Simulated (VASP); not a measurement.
GeSe2, a slab with vacuum:

```xyz
3
Lattice="3.6055 0.0000 0.0000 -1.8027 3.1225 0.0000 0.0000 0.0000 29.6069" Properties=species:S:1:pos:R:3 pbc="T T T"
Ge    0.0000    0.0000    9.0000
Se    0.0000    2.0816   10.4878
Se    1.8027    1.0408    7.5122
```

Base run:

```yaml
Program: VASP 6.6.1
Functional: PBE
Potentials_or_basis: VASP PAW PBE potentials, release 64 (Ge_d, Se)
Cutoff: 410 eV
k_mesh: 12 × 12 × 1
Occupations: fermi-dirac, width 0.02 eV
Spin: no spin polarisation
```

Its results: band gap on the k mesh 0.01 eV (least direct gap 0.50 eV); largest force 0.383 eV/Å.

Problem. The run is repeated on the same cell with these changes: functional from PBE to r2SCAN; cutoff from 410 eV to 450 eV; further incar settings from ALGO = Normal; EDIFF = 1e-06; NBANDS = 20; NELMDL = -8 to ALGO = Normal; EDIFF = 1e-06; NBANDS = 20. What comes out?

Solution. Band gap on the k mesh 0.24 eV (least direct gap 0.73 eV); largest force 0.009 eV/Å.

Caveats: semilocal functionals underestimate gaps, and a narrow one can read as zero; the smearing spreads over this small gap (at least some runs); the PAW data sets were made with another functional, which shifts forces and pressure a little (at least some runs).

A k mesh can miss the band edges.

Wall times with 3 atoms in the input: PBE single point, 3.7 min; r2SCAN single point, 14 min. They ran on one MPI rank of Intel Xeon (Emerald Rapids). Launch command: `mpirun -np 1 vasp_std > vasp.out`. The times give a sense of scale, and aren't a controlled comparison. The hosts were shared, so the times are rough.
